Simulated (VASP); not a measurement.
# Pd (P6_3/mmc) in VASP: settings compared

The runs below take Pd through vibrations by perturbation theory, elastic constants, with PBEsol, PBE, LDA.

Everything below comes from runs of VASP 6.6.1. Logs are shortened: lines on timing, memory, paths and dates and some standing lists are left out, and cuts for length are marked.

## 1. The cell of the first run

The structure is hexagonal, space group P6_3/mmc (No. 194). The conventional cell has a = 2.784 Å, b = 2.784 Å, c = 4.629 Å, α = 90.00°, β = 90.00°, γ = 120.00°. Within 3.7 Å of Pd (site symmetry -6m2) lie 12 Pd at 2.78 to 2.82 Å.

This isn't the form of Pd at room conditions, which is fcc.

## 2. Vibrations by perturbation theory, PBEsol

The input, INCAR:

```
PREC     = Accurate       # precision mode
ENCUT    = 520            # plane-wave cutoff, eV
EDIFF    = 1E-8           # SCF threshold, eV
ISMEAR   = -1             # smearing method
SIGMA    = 0.05           # smearing width, eV
LREAL    = F              # projectors in reciprocal space
LASPH    = T              # aspherical terms in the spheres
NELM     = 100            # most SCF steps
ALGO     = Normal         # electronic algorithm
ISIF     = 2              # what is computed and relaxed
LWAVE    = F              # write WAVECAR
LCHARG   = F              # write CHGCAR
GGA      = PS             # functional
NBANDS   = 17             # bands
IBRION   = 8              # ionic algorithm
NSW      = 1              # ionic steps
```

The input, KPOINTS:

```
Automatic mesh
0
Gamma
  8 8 5
```

The input, POSCAR:

```
Pd
1.0
    2.7836650458      0.0000000000      0.0000000000
   -1.3918325229      2.4107246453      0.0000000000
    0.0000000000      0.0000000000      4.6288930000
Pd
2
Direct
    0.3333333333      0.6666666667      0.2500000000
    0.6666666667      0.3333333333      0.7500000000
```

Potentials or basis: VASP PAW PBE potentials, release 64 (Pd).

The run is started by

```
$ cat potpaw_PBE.64/Pd/POTCAR > POTCAR
$ mpirun -np 1 vasp_std > vasp.out
```

OUTCAR:

```text
PREC = Accurate
   ENCUT = 520
   EDIFF = 1E-8
   ISMEAR = -1
   LREAL = F
   LASPH = T
   NELM = 100
   ISIF = 2
   GGA = PS
   IBRION = 8
   NSW = 1

 ion  position               nearest neighbor table
   1  0.333  0.667  0.250-   2 2.82   2 2.82   2 2.82   2 2.82   2 2.82   2 2.82
   2  0.667  0.333  0.750-   1 2.82   1 2.82   1 2.82   1 2.82   1 2.82   1 2.82

  LATTYP: Found a hexagonal cell.
 ALAT       =     2.7836650458
 C/A-ratio  =     1.6628771507

  Lattice vectors:

 A1 = (   2.7836650458,   0.0000000000,   0.0000000000)
 A2 = (  -1.3918325229,   2.4107246453,   0.0000000000)
 A3 = (   0.0000000000,   0.0000000000,   4.6288930000)

Analysis of symmetry for initial positions (statically):
=====================================================================
 Subroutine PRICEL returns:
 Original cell was already a primitive cell.

 Routine SETGRP: Setting up the symmetry group for a
 hexagonal supercell.

 Subroutine GETGRP returns: Found 24 space group operations
 (whereof 12 operations were pure point group operations)
 out of a pool of 24 trial point group operations.

The static configuration has the point symmetry D_3d.
 The point group associated with its full space group is D_6h.

Analysis of symmetry for dynamics (positions and initial velocities):
=====================================================================
 Subroutine PRICEL returns:
 Original cell was already a primitive cell.

 Routine SETGRP: Setting up the symmetry group for a
 hexagonal supercell.

 Subroutine GETGRP returns: Found 24 space group operations
 (whereof 12 operations were pure point group operations)
 out of a pool of 24 trial point group operations.

The dynamic configuration has the point symmetry D_3d.
 The point group associated with its full space group is D_6h.

 Subroutine INISYM returns: Found 24 space group operations
 (whereof 12 operations are pure point group operations),
 and found     1 'primitive' translations

[... 648 lines left out ...]
     2.783665046  0.000000000  0.000000000     0.359238624  0.207406516  0.000000000
    -1.391832523  2.410724645  0.000000000     0.000000000  0.414813032  0.000000000
     0.000000000  0.000000000  4.628893000     0.000000000  0.000000000  0.216034374

 POSITION                                       TOTAL-FORCE (eV/Angst)
 -----------------------------------------------------------------------------------
     -0.00000      1.60715      1.15722        -0.000000      0.000000      0.000000
      1.39183      0.80357      3.47167         0.000000     -0.000000      0.000000
 -----------------------------------------------------------------------------------
    total drift:                               -0.000000      0.000000     -0.000000

  FREE ENERGIE OF THE ION-ELECTRON SYSTEM (eV)
  ---------------------------------------------------
  free  energy   TOTEN  =       -11.7893028328 eV

  energy  without entropy=      -11.7514063965  energy(sigma->0) =      -11.77035461

[... ionic steps 2 to 3 ...]

--------------------------------------- Ionic step        4  -------------------------------------------

------------------------ aborting loop because EDIFF is reached ----------------------------------------

[... ionic steps 5 to 5 ...]

--------------------------------------- Ionic step        6  -------------------------------------------

 Free energy of the ion-electron system (eV)
  ---------------------------------------------------
  ---------------------------------------------------
  free energy    TOTEN  =        -0.27508714 eV

  energy without entropy =       -0.27508714

------------------------ aborting loop because EDIFF is reached ----------------------------------------

 INTERNAL STRAIN TENSOR  FOR ION    1  DIRECTION 3   (eV/Angst):
 -----------------------------------------------------------------------------
    -0.00105  0.00000  0.00000
     0.00000 -0.00105 -0.00000
     0.00000  0.00000  0.00821

 INTERNAL STRAIN TENSOR FOR ION    2 for displacements in x,y,z  (eV/Angst):
          X           Y           Z          XY          YZ          ZX
  --------------------------------------------------------------------------------
  x    -0.00000    -0.00000     0.00000     1.54851     0.00000     0.00000
  y     1.54851    -1.54851    -0.00000     0.00000     0.00000     0.00000
  z    -0.00000    -0.00000    -0.00000     0.00000    -0.00000     0.00000

 SECOND DERIVATIVES (NOT SYMMETRIZED)
 ------------------------------------
               1X          1Y          1Z          2X          2Y          2Z
  1X    -0.921185    0.000000    0.000000    0.921185    0.000000    0.000000
  1Y     0.000000   -0.921185    0.000000    0.000000    0.921185    0.000000
  1Z    -0.000000    0.000000   -7.483364    0.000000    0.000000    7.483364
  2X     0.921185    0.000000    0.000000   -0.921185    0.000000    0.000000
  2Y     0.000000    0.921185    0.000000    0.000000   -0.921185    0.000000
  2Z     0.000000    0.000000    7.483364   -0.000000    0.000000   -7.483364

 Eigenvectors and eigenvalues of the dynamical matrix
 ----------------------------------------------------

   1 f  =    5.862766 THz    36.836842 2PiTHz  195.560808 cm-1    24.246439 meV
             X         Y         Z           dx          dy          dz
     -0.000000  1.607150  1.157223    -0.000000    0.000000   -0.707107
      1.391833  0.803575  3.471670     0.000000    0.000000    0.707107
[... 16 lines left out ...]
   5 f  =    0.000000 THz     0.000000 2PiTHz    0.000000 cm-1     0.000000 meV
             X         Y         Z           dx          dy          dz
     -0.000000  1.607150  1.157223     0.000000    0.000000    0.707107
      1.391833  0.803575  3.471670    -0.000000    0.000000    0.707107

   6 f/i=    0.000000 THz     0.000000 2PiTHz    0.000000 cm-1     0.000000 meV
             X         Y         Z           dx          dy          dz
     -0.000000  1.607150  1.157223     0.673887   -0.214186    0.000000
      1.391833  0.803575  3.471670     0.673887   -0.214186    0.000000

--------------------------------------------------------------------------------------------------------

 ELASTIC MODULI CONTR FROM IONIC RELAXATION (kBar)
 Direction    XX          YY          ZZ          XY          YZ          ZX
 --------------------------------------------------------------------------------
 XX        -134.2618    134.2618      0.0000      0.0000     -0.0000      0.0000
 YY         134.2618   -134.2618     -0.0000      0.0000     -0.0000      0.0000
 ZZ           0.0000     -0.0000     -0.0000     -0.0000     -0.0000      0.0000
 XY           0.0000      0.0000     -0.0000   -134.2618     -0.0000      0.0000
 YZ          -0.0000     -0.0000     -0.0000     -0.0000     -0.0000      0.0000
 ZX           0.0000      0.0000      0.0000      0.0000      0.0000      0.0000
 --------------------------------------------------------------------------------
```

stdout:

```text
POSCAR found type information on POSCAR Pd
 POSCAR found :  1 types and       2 ions
 scaLAPACK will be used
 -----------------------------------------------------------------------------
|                                                                             |
|                                                                             |
|     You enforced a specific xc type in the INCAR file but a different       |
|     I HOPE YOU KNOW WHAT YOU ARE DOING!                                     |
|                                                                             |
 -----------------------------------------------------------------------------

 LDA part: xc-table for (Slater+PW92), standard interpolation
 POSCAR, INCAR and KPOINTS ok, starting setup
 FFT: planning ... GRIDC
 FFT: planning ... GRID_SOFT
 FFT: planning ... GRID
 WAVECAR not read
 entering main loop
 Linear response reoptimize wavefunctions to high precision
 Linear response DOF=           2
 Linear response progress:
 first order change of Fermi-energy   0.30144E-04
 force on displaced ion       1 direction 1 :  -0.921   0.002   0.000
 Linear response progress:
 first order change of Fermi-energy   0.21786E-03
 force on displaced ion       1 direction 3 :  -0.000   0.000  -7.483
 Linear response finished
```

Run time: 2.8 min. Hardware: 1 thread of Intel Xeon 8259CL, shared host; peak memory 0.24 GiB.

What came out:

- Highest phonon frequency at Γ: 196 cm⁻¹

Phonon frequencies in cm⁻¹ (negative: imaginary):
```tsv
q point	frequencies
(0.000, 0.000, 0.000)	0 0 0 69 69 196
```

Caveat: the cell stands under pressure or tension, which shifts response properties; the PAW data sets were made with another functional, which shifts forces and pressure a little.

## 3. Elastic constants, PBE

The input, INCAR:

```
ALGO = Normal ; EDIFF = 1E-8
ENCUT = 600 ; GGA = PE
IBRION = 6 ; ISIF = 3
ISMEAR = -1 ; LASPH = T
LCHARG = F ; LREAL = F
LWAVE = F ; NBANDS = 17
NELM = 80 ; NFREE = 2
NSW = 1 ; POTIM = 0.015
PREC = Accurate ; SIGMA = 0.05
```

The input, KPOINTS:

```
k-points
0
Gamma
  8 8 5
```

POSCAR is that of step 2.

Potentials or basis: VASP PAW PBE potentials, release 64 (Pd).

The run is started by

```
$ cat potpaw_PBE.64/Pd/POTCAR > POTCAR
$ mpirun -np 1 vasp_std > vasp.out
```

OUTCAR:

```text
EDIFF = 1E-8
   ENCUT = 600
   GGA = PE
   IBRION = 6
   ISIF = 3
   ISMEAR = -1
   LASPH = T
   LREAL = F
   NELM = 80
   NFREE = 2
   NSW = 1
   POTIM = 0.015
   PREC = Accurate

 ion  position               nearest neighbor table
   1  0.333  0.667  0.250-   2 2.82   2 2.82   2 2.82   2 2.82   2 2.82   2 2.82
   2  0.667  0.333  0.750-   1 2.82   1 2.82   1 2.82   1 2.82   1 2.82   1 2.82

  LATTYP: Found a hexagonal cell.
 ALAT       =     2.7836650458
 C/A-ratio  =     1.6628771507

  Lattice vectors:

 A1 = (   2.7836650458,   0.0000000000,   0.0000000000)
 A2 = (  -1.3918325229,   2.4107246453,   0.0000000000)
 A3 = (   0.0000000000,   0.0000000000,   4.6288930000)

[... 908 lines left out ...]
  z     0.00000    -0.00000    -0.00000     0.00000     0.00000     0.00000

 INTERNAL STRAIN TENSOR FOR ION    2 for displacements in x,y,z  (eV/Angst):
          X           Y           Z          XY          YZ          ZX
  --------------------------------------------------------------------------------
  x     0.00000    -0.00000     0.00000     1.82710     0.00000     0.00000
  y     1.82710    -1.82710     0.00000    -0.00000     0.00000     0.00000
  z     0.00000     0.00000     0.00000     0.00000     0.00000     0.00000

 Eigenvectors and eigenvalues of the dynamical matrix
 ----------------------------------------------------

   1 f  =    6.187816 THz    38.879194 2PiTHz  206.403319 cm-1    25.590739 meV
             X         Y         Z           dx          dy          dz
     -0.000000  1.607150  1.157223     0.000000    0.000000   -0.707107
      1.391833  0.803575  3.471670     0.000000    0.000000    0.707107
[... 16 lines left out ...]
   5 f  =    0.000000 THz     0.000000 2PiTHz    0.000000 cm-1     0.000000 meV
             X         Y         Z           dx          dy          dz
     -0.000000  1.607150  1.157223     0.000000   -0.000000    0.707107
      1.391833  0.803575  3.471670     0.000000    0.000000    0.707107

   6 f/i=    0.000000 THz     0.000000 2PiTHz    0.000000 cm-1     0.000000 meV
             X         Y         Z           dx          dy          dz
     -0.000000  1.607150  1.157223    -0.000000   -0.707107    0.000000
      1.391833  0.803575  3.471670     0.000000   -0.707107    0.000000

--------------------------------------------------------------------------------------------------------

 ELASTIC MODULI CONTR FROM IONIC RELAXATION (kBar)
 Direction    XX          YY          ZZ          XY          YZ          ZX
 --------------------------------------------------------------------------------
 XX        -169.9696    169.9696     -0.0000      0.0000      0.0000      0.0000
 YY         169.9696   -169.9696      0.0000     -0.0000      0.0000      0.0000
 ZZ          -0.0000      0.0000     -0.0000      0.0000      0.0000      0.0000
 XY           0.0000     -0.0000      0.0000   -169.9696      0.0000      0.0000
 YZ           0.0000      0.0000      0.0000      0.0000      0.0000      0.0000
 ZX           0.0000      0.0000      0.0000      0.0000      0.0000      0.0000
 --------------------------------------------------------------------------------

 TOTAL ELASTIC MODULI (kBar)
 Direction    XX          YY          ZZ          XY          YZ          ZX
 --------------------------------------------------------------------------------
 XX        2122.8017   1472.9171   1172.3470      0.0000      0.0000      0.0000
 YY        1472.9171   2122.8017   1172.3470     -0.0000     -0.0000      0.0000
 ZZ        1172.3470   1172.3470   2392.2775      0.0000      0.0000      0.0000
 XY           0.0000     -0.0000      0.0000    324.9423      0.0000     -0.0000
 YZ           0.0000      0.0000      0.0000      0.0000    323.8660      0.0000
 ZX          -0.0000      0.0000      0.0000      0.0000      0.0000    323.8660
 --------------------------------------------------------------------------------
```

OSZICAR:

```text
N       E                     dE             d eps       ncg     rms          rms(c)
DAV:   1     0.119985726557E+03    0.11999E+03   -0.11458E+04  1020   0.130E+03
DAV:   2    -0.890683016118E+01   -0.12889E+03   -0.12140E+03  1060   0.268E+02
DAV:   3    -0.108782854702E+02   -0.19715E+01   -0.19509E+01  1260   0.367E+01
[... 194 lines left out ...]
DAV:   4    -0.103760720622E+02    0.10577E-03   -0.43798E-04  1489   0.125E-01    0.186E-02
DAV:   5    -0.103760645306E+02    0.75316E-05   -0.16743E-05  1478   0.295E-02    0.785E-03
DAV:   6    -0.103760632759E+02    0.12547E-05   -0.42000E-06  1561   0.117E-02    0.155E-03
DAV:   7    -0.103760632138E+02    0.62149E-07   -0.21441E-07  1602   0.273E-03    0.360E-04
DAV:   8    -0.103760632094E+02    0.43408E-08   -0.59358E-09   958   0.546E-04
  17 F= -.10376063E+02 E0= -.10357657E+02  d E =-.368119E-01
```

stdout:

```text
POSCAR found type information on POSCAR Pd
 POSCAR found :  1 types and       2 ions
 scaLAPACK will be used
 LDA part: xc-table for (Slater+PW92), standard interpolation
 POSCAR, INCAR and KPOINTS ok, starting setup
 FFT: planning ... GRIDC
 FFT: planning ... GRID_SOFT
 FFT: planning ... GRID
 WAVECAR not read
 entering main loop
 Found     2 degrees of freedom:
 Adding 6 more for cell shape distortion
 Finite differences POTIM= 0.01500 DOF=   8
 bond charge predicted
 Finite differences progress:
 bond charge predicted
 Finite differences progress:
 bond charge predicted
 Finite differences progress:
 bond charge predicted
 Finite differences progress:
 bond charge predicted
 Finite differences progress:
 bond charge predicted
 Finite differences progress:
 bond charge predicted
 Finite differences progress:
 bond charge predicted
 Finite differences progress:
 bond charge predicted
 Finite differences progress:
 bond charge predicted
 Finite differences progress:
 bond charge predicted
 Finite differences progress:
 bond charge predicted
 Finite differences progress:
 bond charge predicted
 Finite differences progress:
 bond charge predicted
 Finite differences progress:
 bond charge predicted
 Finite differences progress:
 bond charge predicted
 Finite differences progress:
```

Run time: 10 min. Hardware: 1 thread of Intel Xeon 8259CL, shared host; peak memory 0.25 GiB.

Results:

* Voigt bulk modulus: 157 GPa
* Highest phonon frequency at Γ: 206 cm⁻¹

Phonon frequencies in cm⁻¹ (negative: imaginary):
```csv
q point,frequencies
"(0.000, 0.000, 0.000)",0 0 0 72 72 206
```

Elastic tensor in Voigt notation (GPa, in the Cartesian axes of the cell as first typed):
```
210 145 116   0   0   0
145 210 116   0   0   0
116 116 239   0   0   0
  0   0   0  32   0   0
  0   0   0   0  32   0
  0   0   0   0   0  32
```

Clamped-ion elastic tensor (GPa):
```
227 128 116   0   0   0
128 227 116   0   0   0
116 116 239   0   0   0
  0   0   0  32   0   0
  0   0   0   0  32   0
  0   0   0   0   0  49
```

On the elastic constants: the pressures along x, y and z are −2.1, −2.1 and −0.66 GPa, from the first "in kB" line of OUTCAR. By the convention of its IBRION = 6 tables, VASP leaves the pressure out of the nine constants of the upper-left block (C11, C12, …, C33). The slopes of stress against strain, which give the moduli and decide stability, include it. So each of those nine had the mean of the pressures along its two axes added, and the others, such as C44, are unchanged. For a stress that isn't hydrostatic this is approximate, and the constants may still be off by about 1.4 GPa. That makes C11 210 GPa in place of 212, and the Voigt bulk modulus 157 GPa in place of 159. The table in the OUTCAR excerpt is as VASP printed it.

Caveat: the cell is under stress, which shifts elastic constants.

(Part 1 of 2 ends here.)
